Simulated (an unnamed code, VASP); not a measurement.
**Two plane-wave programs on SnBrCl3**

```xyz
5
Lattice="-1.8500 3.5000 5.4500 1.8500 -3.5000 5.4500 1.8500 3.5000 -5.4500" Properties=species:S:1:pos:R:3 pbc="T T T"
Sn    0.0000    0.0000    0.0000
Br    0.0000    0.0000    2.4525
Cl    0.0000    0.0000    8.5783
Cl    1.8500    1.6800    0.0000
Cl    0.0000    1.8200    5.4500
```

Alike in both runs: task relaxation of cell and atoms; functional PBE; k mesh 4 × 4 × 4; occupations gaussian, width 0.15 eV; no spin polarisation.

|  | VASP | unnamed code |
| --- | --- | --- |
| version | VASP 6.6.1 | unnamed code |
| potentials or method | VASP PAW PBE potentials, release 64 (Sn_d, Br, Cl), cutoff 600 eV | scalar-relativistic, plane waves, PAW |
| valence electrons in the cell | 42 | 42 |

```tsv
	VASP	unnamed code	unnamed code less VASP
gap on the k mesh at the Fermi level, each at its own relaxed structure (eV)	1.45	1.44	-0.005
relaxed volume (Å³/atom)	36.06	34.62	-1.443
relaxed cell length with the largest relative difference (Å)	7.385	7.281	-0.1036
```

The k mesh is coarse, so the values compare programs but aren't converged. Noted on VASP's run: the volume moved by over 15 %.

Run times:

- unnamed code: 69 s of wall time on 1 thread of an Intel Xeon at 2.5 GHz (Skylake/Cascade Lake), started by `dft run input.yaml --threads 1 --pin off --max-ram 2560MiB --backend cpu --events-out ev --progress --plain --runs-dir out`.

Each run was timed once on a host shared with other jobs, which can slow it. The unnamed code's time covers its whole relaxation, of 5 steps. The unnamed code was a development build. These times show the scale of the cost.
